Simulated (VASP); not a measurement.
# Se: single point with LDA

Se:

```
Se
1.0
     4.33690    0.00000    0.00000
    -2.16845    3.75586    0.00000
     0.00000    0.00000    4.92035
Se
3
Cartesian
  1.6797 2.9093 0.0000
  -0.4888 0.8466 3.2802
  0.9775 0.0000 1.6401
```

- Program: VASP 6.6.1
- Task: single point
- Functional: LDA
- Potentials or basis: VASP PAW LDA potentials, release 64 (Se)
- Cutoff: 520 eV
- k mesh: 7 × 7 × 6
- Occupations: fermi-dirac, width 0.05 eV
- Spin: no spin polarisation

```yaml
Pressure: 0.1 GPa
Largest_force: 0.477 eV/Å
Band_gap_on_the_k_mesh: 1.07 eV (least direct gap 1.42 eV)
```

Forces on the atoms (eV/Å):
```
Se  -0.239 -0.413  0.000
Se  -0.239  0.413  0.000
Se   0.477  0.000  0.000
```

Stress tensor (GPa, compression positive):
```
-0.61  0.00  0.00
 0.00 -0.61  0.00
 0.00  0.00  1.55
```

Levels at points of the mesh, in eV from the valence-band top:
```tsv
k point	band 6	band 7	band 8	band 9	band 10	band 11	band 12	band 13
(0.00, 0.00, 0.00)	-3.90	-2.14	-2.14	-0.43	1.82	1.82	2.09	5.93
(0.00, 0.00, 0.50)	-3.47	-1.64	-1.64	-1.17	1.07	1.07	1.20	6.08
```

Run time: 14 s on 1 thread of Intel(R) Xeon(R) 6975P-C (Granite Rapids) (shared host), peak memory 0.18 GiB.

A k mesh can miss the band edges. LDA gaps usually lie below the measured ones, often by a third to a half.
